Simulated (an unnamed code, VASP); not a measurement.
# One calculation of AlGaN2, two programs

```
CELL_PARAMETERS angstrom
3.02739 0.01772 -0.05001
0.01772 3.28376 0.08574
-0.07038 0.12067 4.28253
ATOMIC_POSITIONS crystal
Al 0.49349 0.52084 0.50739
Ga 0.02679 0.96337 0.98598
N 0.51470 0.00470 0.73464
N 0.96502 0.51109 0.27199
```

Change from the starting cell: all atoms moved at random (sigma 0.1 Å a component), cell strained at random (sigma 0.05).

Alike in both runs: task single point; functional LDA; k mesh 8 × 8 × 6; occupations gaussian, width 0.05 eV; no spin polarisation.

```csv
,VASP,unnamed code
version,VASP 6.6.1,unnamed code
potentials or method,"VASP PAW LDA potentials, release 64 (Al, Ga_d, N), cutoff 600 eV","scalar-relativistic, plane waves, PAW"
valence electrons in the cell,26,26
```

The unnamed code gave:

```
gap on the k mesh at the Fermi level (eV)                     : 2.66
least direct gap on the mesh (eV)                             : 2.73
pressure (GPa)                                                : 5.1
traceless stress, the component that is largest in VASP (GPa) : -17.98
rms of the force components (eV/Å)                            : 0.955
```

Task: Which values does VASP return?

Result: gap on the k mesh at the Fermi level (eV): 2.64; least direct gap on the mesh (eV): 2.74; pressure (GPa): 6.0; traceless stress, the component that is largest in VASP (GPa): -18.38; rms of the force components (eV/Å): 0.974.

LDA's correlation is that of Perdew and Zunger in VASP and of Perdew and Wang (1992) in the unnamed code. Atom by atom the forces differ by 0.030 eV/Å (rms over components).

How long it took:

- unnamed code: 9.7 s of wall time on 1 thread of an Intel Xeon Platinum 8488C (Sapphire Rapids), started by `dft run input.yaml --threads 1 --pin off --max-ram 2560MiB --backend cpu --events-out ev --progress --plain --runs-dir out`.

Each time is that of a single run on a shared host, so it is rough. A run may also have computed things that aren't shown. The unnamed code was a development build.
